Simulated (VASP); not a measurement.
Write the native input for VASP 6.6.1 that does the following.

```
Task                   : single point
Functional             : PBE
Potentials or basis    : VASP PAW PBE potentials, release 64 (Zn, Cd, O)
Cutoff                 : 520 eV
k mesh                 : 6 × 6 × 2
Occupations            : gaussian, width 0.2 eV
Spin                   : no spin polarisation
Dipole correction      : no
Further INCAR settings : ALGO = Fast; EDIFF = 1e-06; NBANDS = 66
```

The structure of ZnCd5O6 lies in POSCAR:

```
ZnCd5O6
1.0
    3.3431669000      0.0000000000      0.0000000000
    0.0000000000      3.3431669000      0.0000000000
    0.0000000000      0.0000000000     14.0239634000
Zn Cd O
1 5 6
Direct
    0.5000000000      0.5000000000      0.5000000000
    0.0000000000      0.0000000000      0.0000000000
    0.5000000000      0.5000000000      0.1723040000
    0.0000000000      0.0000000000      0.3410190000
    0.0000000000      0.0000000000      0.6589810000
    0.5000000000      0.5000000000      0.8276960000
    0.0000000000      0.0000000000      0.1710270000
    0.5000000000      0.5000000000      0.3479440000
    0.0000000000      0.0000000000      0.5000000000
    0.5000000000      0.5000000000      0.6520560000
    0.0000000000      0.0000000000      0.8289730000
    0.5000000000      0.5000000000      0.0000000000
```

These files were run (other wordings do the same):

INCAR

```
SYSTEM = ZnCd5O6
ALGO = Fast
EDIFF = 1E-6
ENCUT = 520
GGA = PE
ISIF = 2
ISMEAR = 0
LASPH = .True.
LCHARG = .False.
LREAL = .False.
LWAVE = .False.
NBANDS = 66
NELM = 60
PREC = Accurate
SIGMA = 0.2
```

KPOINTS

```
k-points
0
Gamma
  6 6 2
  0 0 0
```

Potentials or basis: VASP PAW PBE potentials, release 64 (Zn, Cd, O).

Launch:

```console
$ cat potpaw_PBE.64/Zn/POTCAR potpaw_PBE.64/Cd/POTCAR potpaw_PBE.64/O/POTCAR > POTCAR
$ mpirun -np 1 vasp_std > vasp.out
```

Results of the run:

```json
{"Pressure": "1.2 GPa", "Largest force": "0.055 eV/Å", "Band gap on the k mesh": "zero (bands 54 and 55 overlap by 0.68 eV)"}
```

Caveat: semilocal functionals underestimate gaps, and a narrow one can read as zero.

Wall time 6.7 min on 1 thread of Oxide Virtual Turin-like Processor, with other jobs on the host, peak memory 0.34 GiB.
